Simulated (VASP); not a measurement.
# Zn4S (P-43m) in VASP: single point with PBE

Aim: the single point of Zn4S with PBE.

Program: VASP 6.6.1. These are calculated values, not measurements. Logs are shortened: lines on timing, memory, paths and dates and some standing lists are left out, and cuts for length are marked.

## 1. The cell of the first run

The structure is cubic, space group P-43m (No. 215). The conventional cell has a = 4.495 Å, b = 4.495 Å, c = 4.495 Å, α = 90.00°, β = 90.00°, γ = 90.00°. Within 3.1 Å of Zn (site symmetry 3m) lie 1 S at 2.31 Å and 3 Zn at 2.58 Å. S (site symmetry -43m) has 4 Zn at 2.31 Å within 3.1 Å.

## 2. Single point, PBE

File INCAR:

```
SYSTEM = Zn4S
PREC = Accurate
ENCUT = 500
EDIFF = 1E-6
ISMEAR = 0
SIGMA = 0.1
LREAL = .FALSE.
LASPH = .TRUE.
NELM = 120
ALGO = Normal
ISIF = 2
LWAVE = .FALSE.
LCHARG = .FALSE.
GGA = PE
NBANDS = 35
GGA_COMPAT = .FALSE.
```

File KPOINTS:

```
Automatic mesh
0
G
  8 8 8
  0 0 0
```

File POSCAR:

```
Zn4S
1.0
    4.4950031808      0.0000000000      0.0000000000
    0.0000000000      4.4950031808      0.0000000000
    0.0000000000      0.0000000000      4.4950031808
Zn S
4 1
Direct
    0.2968755851      0.2968755851      0.2968755851
    0.7031244149      0.7031244149      0.2968755851
    0.7031244149      0.2968755851      0.7031244149
    0.2968755851      0.7031244149      0.7031244149
    0.0000000000      0.0000000000      0.0000000000
```

Potentials or basis: VASP PAW PBE potentials, release 64 (Zn, S).

The run is started by

```
$ cat potpaw_PBE.64/Zn/POTCAR potpaw_PBE.64/S/POTCAR > POTCAR
$ mpirun -np 1 vasp_std > vasp.out
```

OUTCAR:

```text
SYSTEM = Zn4S
   PREC = Accurate
   ENCUT = 500
   EDIFF = 1E-6
   ISMEAR = 0
   LREAL = .FALSE.
   LASPH = .TRUE.
   NELM = 120
   ISIF = 2
   GGA = PE

 ion  position               nearest neighbor table
   1  0.297  0.297  0.297-   5 2.31   3 2.58   4 2.58   2 2.58
   2  0.703  0.703  0.297-   5 2.31   3 2.58   4 2.58   1 2.58
   3  0.703  0.297  0.703-   5 2.31   2 2.58   4 2.58   1 2.58
   4  0.297  0.703  0.703-   5 2.31   2 2.58   3 2.58   1 2.58
   5  0.000  0.000  0.000-   1 2.31   2 2.31   3 2.31   4 2.31

  LATTYP: Found a simple cubic cell.
 ALAT       =     4.4950031808

  Lattice vectors:

 A1 = (   4.4950031808,   0.0000000000,   0.0000000000)
 A2 = (   0.0000000000,   4.4950031808,   0.0000000000)
 A3 = (   0.0000000000,   0.0000000000,   4.4950031808)

Analysis of symmetry for initial positions (statically):
=====================================================================
 Subroutine PRICEL returns:
 Original cell was already a primitive cell.

 Routine SETGRP: Setting up the symmetry group for a
 simple cubic supercell.

 Subroutine GETGRP returns: Found 24 space group operations
 (whereof 24 operations were pure point group operations)
 out of a pool of 48 trial point group operations.

The static configuration has the point symmetry T_d .

Analysis of symmetry for dynamics (positions and initial velocities):
=====================================================================
 Subroutine PRICEL returns:
 Original cell was already a primitive cell.

 Routine SETGRP: Setting up the symmetry group for a
 simple cubic supercell.

 Subroutine GETGRP returns: Found 24 space group operations
 (whereof 24 operations were pure point group operations)
 out of a pool of 48 trial point group operations.

The dynamic configuration has the point symmetry T_d .

 Subroutine INISYM returns: Found 24 space group operations
 (whereof 24 operations are pure point group operations),
 and found     1 'primitive' translations

----------------------------------------------------------------------------------------

                                     Primitive cell

  volume of cell :      90.8218

  direct lattice vectors                    reciprocal lattice vectors
     4.495003181  0.000000000  0.000000000     0.222469253  0.000000000  0.000000000
     0.000000000  4.495003181  0.000000000     0.000000000  0.222469253  0.000000000
     0.000000000  0.000000000  4.495003181     0.000000000  0.000000000  0.222469253

  length of vectors
     4.495003181  4.495003181  4.495003181     0.222469253  0.222469253  0.222469253

  position of ions in fractional coordinates (direct lattice)
     0.296875585  0.296875585  0.296875585
     0.703124415  0.703124415  0.296875585
     0.703124415  0.296875585  0.703124415
     0.296875585  0.703124415  0.703124415
     0.000000000  0.000000000  0.000000000

  ion indices of the primitive-cell ions
   primitive index   ion index
                 1           1
                 2           2
                 3           3
                 4           4
                 5           5

----------------------------------------------------------------------------------------

 KPOINTS: Automatic mesh

Automatic generation of k-mesh.
 Grid dimensions read from file:
 generate k-points for:    8    8    8

 Generating k-lattice:

  Cartesian coordinates                     Fractional coordinates (reciprocal lattice)
     0.027808657  0.000000000  0.000000000     0.125000000  0.000000000  0.000000000
     0.000000000  0.027808657  0.000000000     0.000000000  0.125000000  0.000000000
     0.000000000  0.000000000  0.027808657     0.000000000  0.000000000  0.125000000

  Length of vectors
     0.027808657  0.027808657  0.027808657

  Shift w.r.t. Gamma in fractional coordinates (k-lattice)
     0.000000000  0.000000000  0.000000000

 Subroutine IBZKPT returns following result:
 ===========================================

 Found     35 irreducible k-points:

 Following reciprocal coordinates:
            Coordinates               Weight
  0.000000  0.000000  0.000000      1.000000
  0.125000  0.000000  0.000000      6.000000
  0.250000  0.000000  0.000000      6.000000
  0.375000  0.000000  0.000000      6.000000
  0.500000  0.000000  0.000000      3.000000
  0.125000  0.125000  0.000000     12.000000
[... 16 lines left out ...]
  0.375000  0.375000  0.125000     24.000000
  0.500000  0.375000  0.125000     24.000000
 [... further k-points ...]
   k-points           NKPTS =     35   k-points in BZ     NKDIM =     35   number of bands    NBANDS=     35
   number of dos      NEDOS =    301   number of ions     NIONS =      5
   total plane-waves  NPLWV =  46656
   dimension x,y,z NGX =    36 NGY =   36 NGZ =   36
   dimension x,y,z NGXF=    72 NGYF=   72 NGZF=   72
   ions per type =               4   1
   NGX,Y,Z   is equivalent  to a cutoff of  13.31, 13.31, 13.31 a.u.
   NGXF,Y,Z  is equivalent  to a cutoff of  26.63, 26.63, 26.63 a.u.
 SYSTEM =  Zn4S
   PREC   = accura    normal or accurate (medium, high low for compatibility)
   ISTART =      0    job   : 0-new  1-cont  2-samecut
   ICHARG =      2    charge: 1-file 2-atom 10-const
   ISPIN  =      1    spin polarized calculation?
   LNONCOLLINEAR =      F non collinear calculations
   LSORBIT =      F    spin-orbit coupling
   LASPH  =      T    aspherical Exc in radial PAW
   ENCUT  =  500.0 eV  36.75 Ry    6.06 a.u.   8.20  8.20  8.20*2*pi/ulx,y,z
   NELM   =    120;   NELMIN=  2; NELMDL= -5     # of ELM steps
   EDIFF  = 0.1E-05   stopping-criterion for ELM
   LREAL  =      F    real-space projection
   EDIFFG = 0.1E-04   stopping-criterion for IOM
   NSW    =      0    number of steps for IOM
   IBRION =     -1    ionic relax: 0-MD 1-quasi-New 2-CG
   NFREE  =      0    steps in history (QN), initial steepest desc. (CG)
   ISIF   =      2    stress and relaxation
   ISYM   =      2    0-nonsym 1-usesym 2-fastsym
   POTIM  = 0.5000    time-step for ionic-motion
   TEBEG  =    0.0;   TEEND  =   0.0 temperature during run
   PSTRESS=    0.0 pullay stress
   NELECT =      54.0000    total number of electrons
   NUPDOWN=      -1.0000    fix difference up-down
   EMIN   =  10.00;   EMAX   =-10.00  energy-range for DOS
   EFERMI =   0.00;   METHOD = LEGACY
   ISMEAR =     0;   SIGMA  =   0.10  broadening in eV -4-tet -1-fermi 0-gaus
   EFERMI_NEDOS =   21; number of points for ismear=-14 and -15
   IALGO  =     38    algorithm
   IMIX   =      4    mixing-type and parameters
     AMIX     =   0.40;   BMIX     =  1.00
     AMIX_MAG =   1.60;   BMIX_MAG =  1.00
  volume/ion in A,a.u.               =      18.16       122.58
  Fermi-wavevector in a.u.,A,eV,Ry     =   1.376605  2.601407 25.783611  1.895042
  Thomas-Fermi vector in A             =   2.501835
   LORBIT       =      0    0 simple, 1 ext, 2 COOP (PROOUT), +10 PAW based schemes
   GGA     = PE    functional components
   LHFCALC =     F    Hartree Fock is set to
   AEXX    =    0.0000 exact exchange contribution
   IVDW    =     0    specifies the selected vdW correction
   LEPSILON=     F    determine dielectric tensor
   LRPA    =     F    only Hartree local field effects (RPA)
 non-spin polarized calculation
 Gauss-broadening in eV      SIGMA  =   0.10
  energy-cutoff  :      500.00
  volume of cell :       90.82
 maximum number of plane-waves:      2325
 NGX is ok and might be reduce to    36

 number of electron      53.9999927 magnetization

 Free energy of the ion-electron system (eV)
  ---------------------------------------------------
  ext. energy  EPLUGINS =         0.00000000
  ---------------------------------------------------
  free energy    TOTEN  =        -8.47066668 eV

  energy without entropy =       -8.46014934  energy(sigma->0) =       -8.46540801

 E-fermi :   2.7420     XC(G=0): -10.4481

 val. band max:        2.7389819973   @ k =   0.2500   0.2500   0.2500
 cond. band min:       2.7457153416   @ k =   0.5000   0.5000   0.0000
 fundamental gap:      0.0067333444
 Fermi energy:         2.7419761945

 k-point     1 :       0.0000    0.0000    0.0000
  band No.  band energies     occupation
      1     -11.4324      2.00000
      2      -5.1856      2.00000
      3      -5.1856      2.00000
      4      -5.1856      2.00000
      5      -5.0144      2.00000
      6      -4.8773      2.00000
[... 27 lines left out ...]
     34       9.2936      0.00000
     35       9.5376      0.00000

 k-point     2 :       0.1250    0.0000    0.0000
  band No.  band energies     occupation
      1     -11.4063      2.00000
      2      -5.2872      2.00000
      3      -5.1559      2.00000
      4      -5.1559      2.00000
      5      -5.0042      2.00000
      6      -4.8682      2.00000
[... 27 lines left out ...]
     34       8.4431      0.00000
     35       9.3867      0.00000

 k-point     3 :       0.2500    0.0000    0.0000
  band No.  band energies     occupation
      1     -11.3415      2.00000
      2      -5.5380      2.00000
      3      -5.0732      2.00000
      4      -5.0732      2.00000
      5      -4.9647      2.00000
      6      -4.8440      2.00000
[... 27 lines left out ...]
     34       8.0775      0.00000
     35       9.6831      0.00000

 k-point     4 :       0.3750    0.0000    0.0000
  band No.  band energies     occupation
      1     -11.2735      2.00000
      2      -5.7691      2.00000
      3      -4.9577      2.00000
      4      -4.9577      2.00000
      5      -4.8956      2.00000
      6      -4.8167      2.00000
[... 27 lines left out ...]
     34       8.8566      0.00000
     35       9.9176      0.00000

 k-point     5 :       0.5000    0.0000    0.0000
  band No.  band energies     occupation
      1     -11.2443      2.00000
      2      -5.8598      2.00000
      3      -4.8738      2.00000
      4      -4.8738      2.00000
      5      -4.8325      2.00000
      6      -4.8194      2.00000
[... 638 lines left out ...]
 k-point    22 :       0.5000    0.2500    0.1250
  band No.  band energies     occupation
      1     -11.1743      2.00000
      2      -5.6665      2.00000
      3      -4.9341      2.00000
      4      -4.8776      2.00000
      5      -4.8651      2.00000
      6      -4.7927      2.00000
[... 27 lines left out ...]
     34       8.6354      0.00000
     35       9.7847      0.00000

 k-point    23 :       0.3750    0.3750    0.1250
  band No.  band energies     occupation
      1     -11.1534      2.00000
      2      -5.5871      2.00000
      3      -4.9605      2.00000
      4      -4.9156      2.00000
      5      -4.8630      2.00000
      6      -4.7569      2.00000
[... 27 lines left out ...]
     34       9.1505      0.00000
     35      10.3356      0.00000

 k-point    24 :       0.5000    0.3750    0.1250
  band No.  band energies     occupation
      1     -11.1352      2.00000
      2      -5.5715      2.00000
      3      -4.9333      2.00000
      4      -4.9149      2.00000
      5      -4.8631      2.00000
      6      -4.7496      2.00000
[... 27 lines left out ...]
     34       9.3069      0.00000
     35      10.7025      0.00000

 [... further k-points ...]

------------------------ aborting loop because EDIFF is reached ----------------------------------------

  FORCE on cell =-STRESS in cart. coord.  units (eV):
  Direction    XX          YY          ZZ          XY          YZ          ZX
  --------------------------------------------------------------------------------------
  -------------------------------------------------------------------------------------
  Total        0.1423256      0.1423256      0.1423256      0.0000000     -0.0000000      0.0000000
  in kB        2.5107503      2.5107503      2.5107503      0.0000000     -0.0000000      0.0000000
  external PRESSURE =       2.5107503 kB  Pullay stress =       0.0000000 kB

 VOLUME and BASIS-vectors are now :
 -----------------------------------------------------------------------------
  energy-cutoff  :      500.00
  volume of cell :       90.82
      direct lattice vectors                 reciprocal lattice vectors
     4.495003181  0.000000000  0.000000000     0.222469253  0.000000000  0.000000000
     0.000000000  4.495003181  0.000000000     0.000000000  0.222469253  0.000000000
     0.000000000  0.000000000  4.495003181     0.000000000  0.000000000  0.222469253

 POSITION                                       TOTAL-FORCE (eV/Angst)
 -----------------------------------------------------------------------------------
      1.33446      1.33446      1.33446         0.000004      0.000004      0.000004
      3.16055      3.16055      1.33446        -0.000004     -0.000004      0.000004
      3.16055      1.33446      3.16055        -0.000004      0.000004     -0.000004
      1.33446      3.16055      3.16055         0.000004     -0.000004     -0.000004
      0.00000      0.00000      0.00000        -0.000000      0.000000      0.000000
 -----------------------------------------------------------------------------------
    total drift:                                0.000000      0.000000      0.000000

  FREE ENERGIE OF THE ION-ELECTRON SYSTEM (eV)
  ---------------------------------------------------
  free  energy   TOTEN  =        -8.4706666802 eV

  energy  without entropy=       -8.4601493413  energy(sigma->0) =       -8.46540801
```

Run time: 1.8 min. Hardware: 1 thread of Intel Xeon 8481C, shared host; peak memory 0.25 GiB.

Results:

- Free energy: -8.4707 eV
- Pressure: 0.3 GPa
- Band gap on the k mesh: zero (bands 27 and 28 overlap by 3.99 eV)
